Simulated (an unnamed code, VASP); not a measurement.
One calculation of SiO2, two programs

Contents of POSCAR:

```
SiO2
1.0
    5.0671313585      0.0000000000      0.0000000000
   -2.5335656792      4.3882644808      0.0000000000
    0.0000000000      0.0000000000      5.3835149793
Si O
3 6
Direct
    0.5207796944      0.5207796944      0.0000000000
    0.0000000000      0.4792203056      0.6666666667
    0.4792203056      0.0000000000      0.3333333333
    0.2501576993      0.4174764483      0.7986123627
    0.5825235517      0.8326812511      0.1319456961
    0.1673187489      0.7498423007      0.4652790294
    0.4174764483      0.2501576993      0.2013876373
    0.7498423007      0.1673187489      0.5347209706
    0.8326812511      0.5825235517      0.8680543039
```

Contents of INCAR.step1:

```
SYSTEM = SiO2
ALGO = Normal ; EDIFF = 1E-5
ENCUT = 660 ; GGA = PE
GGA_COMPAT = .FALSE. ; ISMEAR = 0
LASPH = .TRUE. ; LCHARG = .FALSE.
LREAL = .FALSE. ; LWAVE = .TRUE.
NBANDS = 34 ; NELM = 120
PREC = Accurate ; SIGMA = 0.01
```

The input INCAR.step2:

```
SYSTEM = SiO2
ALGO = Normal ; EDIFF = 1E-6
ENCUT = 660 ; GGA_COMPAT = .FALSE.
ISIF = 2 ; ISMEAR = 0
ISTART = 1 ; LASPH = .TRUE.
LCHARG = .FALSE. ; LMIXTAU = .TRUE.
LREAL = .FALSE. ; LWAVE = .FALSE.
METAGGA = R2SCAN ; NBANDS = 34
NELM = 120 ; PREC = Accurate
SIGMA = 0.01
```

File KPOINTS:

```
k-points
0
G
  6 6 6
  0 0 0
```

Input for the unnamed code:

```yaml
crystal:
  lattice:
    - [5.0671313585, 0.0, 0.0]
    - [-2.5335656792, 4.3882644808, 0.0]
    - [0.0, 0.0, 5.3835149793]
  atoms:
    - { symbol: Si, position: [0.5207796944, 0.5207796944, 0.0] }
    - { symbol: Si, position: [0.0, 0.4792203056, 0.6666666667] }
    - { symbol: Si, position: [0.4792203056, 0.0, 0.3333333333] }
    - { symbol: O, position: [0.2501576993, 0.4174764483, 0.7986123627] }
    - { symbol: O, position: [0.5825235517, 0.8326812511, 0.1319456961] }
    - { symbol: O, position: [0.1673187489, 0.7498423007, 0.4652790294] }
    - { symbol: O, position: [0.4174764483, 0.2501576993, 0.2013876373] }
    - { symbol: O, position: [0.7498423007, 0.1673187489, 0.5347209706] }
    - { symbol: O, position: [0.8326812511, 0.5825235517, 0.8680543039] }
kpoints:
  mp_grid: { grid: [6, 6, 6] }
  band_path:
    path:
      - [0.0, 0.0, 0.0]
      - [0.5, 0.0, 0.0]
      - [0.3333333333, 0.3333333333, 0.0]
      - [0.0, 0.0, 0.5]
      - [0.5, 0.0, 0.5]
      - [0.3333333333, 0.3333333333, 0.5]
      - [0.0, 0.0, 0.05]
    npoints: 1
hamiltonian:
  xc: r2scan
scf:
  occupations: { method: fixed }
  n_extra_bands: 6
output:
  forces: true
  stress: true
  eigenvalues: true
  write_density: true
  write_potential: true
  elf: true
  volumetric_format: npy
```

Change from the starting cell: epitaxial_xy strain +3.0%.

Alike in both runs: task single point; functional r2SCAN; k mesh 6 × 6 × 6; no spin polarisation.

|  | VASP | unnamed code |
| --- | --- | --- |
| version | VASP 6.6.1 | unnamed code |
| potentials or method | VASP PAW PBE potentials, release 64 (Si, O) | plane waves, PAW |
| plane-wave cutoff (eV) | 660 | 500 |
| occupations | gaussian, width 0.01 eV | fixed |
| valence electrons in the cell | 48 | 48 |

The unnamed code gave:

```
gap on the k mesh at the Fermi level (eV)                     : 6.40
pressure (GPa)                                                : -1.6
traceless stress, the component that is largest in VASP (GPa) : 1.61
rms of the force components (eV/Å)                            : 0.001
```

Q: Estimate VASP's values.

A: gap on the k mesh at the Fermi level (eV): 6.40; pressure (GPa): -1.7; traceless stress, the component that is largest in VASP (GPa): 1.64; rms of the force components (eV/Å): 0.009.

VASP's potentials were made for PBE, not for r2SCAN. Atom by atom the forces differ by 0.008 eV/Å (rms over components).

Time and hardware:

|  | unnamed code | VASP |
| --- | --- | --- |
| wall time | 13 s | not given |
| run on | 2 threads | 1 core |
| processor | AMD EPYC 7R13 (Zen 3) | virtual AMD Turin |
| launch command | `dft run input.yaml --threads 2 --pin off --max-ram 20275MiB --backend cpu --events-out ev --progress --plain --runs-dir out` | `mpirun -np 1 vasp_std > vasp.out` |

Each time is that of a single run on a shared host, so it is rough. A time includes anything else that the run computed. The unnamed code was a development build.
